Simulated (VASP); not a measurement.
Set up this calculation in VASP 6.6.1, as the native input.

| Quantity | Value |
| --- | --- |
| Task | single point |
| Functional | LDA |
| Potentials or basis | VASP PAW LDA potentials, release 64 (Be, Ru_pv) |
| Cutoff | 520 eV |
| k mesh | 4 × 4 × 4 |
| Occupations | fermi-dirac, width 0.1 eV |
| Spin | no spin polarisation |
| Dipole correction | no |
| k mesh for the DOS | 6 × 6 × 6 |
| Occupations for the DOS | tetrahedron |
| Further INCAR settings | ALGO = Normal; EDIFF = 1e-06; NBANDS = 30 |

The system is Be3Ru.

```xyz
8
Lattice="4.6909 -0.0445 -0.0336 -2.3840 4.2051 0.0068 -0.0264 -0.0091 3.7853" Properties=species:S:1:pos:R:3 pbc="T T T"
Be    0.0115    1.4333    0.8848
Be    1.1232    3.5678    0.9760
Be   -1.2817    3.5771    0.9665
Be    2.2336    2.7782    2.8051
Be    1.0746    0.7595    2.8027
Be    3.4667    0.6070    2.7803
Ru   -0.0374    2.8131    2.8342
Ru    2.2084    1.4241    0.7577
```

One way to write it, as run:

POSCAR

```
Be3Ru
1.0
    4.6909000000     -0.0445200000     -0.0335600000
   -2.3840100000      4.2051100000      0.0067600000
   -0.0263900000     -0.0091000000      3.7853100000
Be Ru
6 2
Direct
    0.1782100000      0.3432500000      0.2347100000
    0.6760400000      0.8561800000      0.2623100000
    0.1616700000      0.8529100000      0.2552400000
    0.8213800000      0.6709900000      0.7471300000
    0.3276300000      0.1857000000      0.7429800000
    0.8218100000      0.1546600000      0.7415100000
    0.3388900000      0.6741800000      0.7505400000
    0.6477600000      0.3459700000      0.2053000000
```

INCAR.step1

```
ALGO = Normal ; EDIFF = 1E-6
ENCUT = 520 ; ISIF = 2
ISMEAR = -1 ; LASPH = True
LCHARG = True ; LMAXMIX = 4
LREAL = False ; LWAVE = False
NBANDS = 30 ; NELM = 100
PREC = Accurate ; SIGMA = 0.1
```

KPOINTS.step1

```
k-points
0
Gamma
  4 4 4
```

INCAR.step2

```
ALGO = Normal ; EDIFF = 1E-6
ENCUT = 520 ; ICHARG = 11
ISIF = 2 ; ISMEAR = -5
LASPH = True ; LCHARG = False
LMAXMIX = 4 ; LORBIT = 11
LREAL = False ; LWAVE = False
NBANDS = 30 ; NEDOS = 1001
NELM = 100 ; PREC = Accurate
SIGMA = 0.1
```

KPOINTS.step2

```
k-points
0
Gamma
  6 6 6
```

Potentials or basis: VASP PAW LDA potentials, release 64 (Be, Ru_pv).

Run with:

```console
$ cat potpaw_LDA.64/Be/POTCAR potpaw_LDA.64/Ru_pv/POTCAR > POTCAR
$ cp INCAR.step1 INCAR
$ cp KPOINTS.step1 KPOINTS
$ mpirun -np 1 vasp_std > vasp.out
$ cp INCAR.step2 INCAR
$ cp KPOINTS.step2 KPOINTS
$ mpirun -np 1 vasp_std > vasp.out
```

It gave:

- Valence electrons inside the program's atomic spheres: Be 1.16, 1.14, 1.11, 1.17, 1.13 (each value once); Ru 12.93, 12.96

Caveat: the k points lie up to 0.42 Å⁻¹ apart.

It took 2.8 min on 1 thread of Intel(R) Xeon(R) Platinum 8259CL CPU @ 2.50GHz (Skylake/Cascade Lake) (shared host), peak memory 0.3 GiB.
